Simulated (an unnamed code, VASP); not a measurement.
Two plane-wave programs on Na

```
CELL_PARAMETERS angstrom
-2.10403 2.10403 2.10403
2.10403 -2.10403 2.10403
2.10403 2.10403 -2.10403
ATOMIC_POSITIONS crystal
Na 0.00000 0.00000 0.00000
```

Alike in both runs: task relaxation of cell and atoms; functional LDA; k mesh 14 × 14 × 14; occupations gaussian, width 0.1 eV; no spin polarisation.

|  | VASP | unnamed code |
| --- | --- | --- |
| version | VASP 6.6.1 | unnamed code |
| potentials or method | VASP PAW LDA potentials, release 64 (Na_pv) | scalar-relativistic, plane waves, PAW |
| plane-wave cutoff (eV) | 600 | 420 |
| valence electrons in the cell | 7 | 9 |

The unnamed code gave:

```
gap on the k mesh at the Fermi level, each at its own relaxed structure (eV)  : none
relaxed volume (Å³/atom)                                                      : 33.23
relaxed length of the cell vector where the two differ most in proportion (Å) : 3.508
```

**Question.** What did VASP give for the same quantities?

**Answer.** gap on the k mesh at the Fermi level, each at its own relaxed structure (eV): none; relaxed volume (Å³/atom): 33.15; relaxed length of the cell vector where the two differ most in proportion (Å): 3.505.

LDA's correlation is that of Perdew and Zunger in VASP and of Perdew and Wang (1992) in the unnamed code. A gap of «none» marks a metal or a gap that the smearing closes. VASP's potentials hold 7 valence electrons a cell and the unnamed code's 9, so a difference there can come from the potentials and not from the codes.

Cost of the runs:

- unnamed code: 3.4 s of wall time on 4 threads of an Intel Xeon at 2.7 GHz, started by `dft run input.yaml --threads 4 --pin off --max-ram 8192MiB --backend cpu --events-out ev --progress --plain --runs-dir out`.

Each time is that of a single run on a shared host, so it is rough. The unnamed code's time covers its whole relaxation, of 5 steps. The unnamed code was a development build. These times show the scale of the cost.
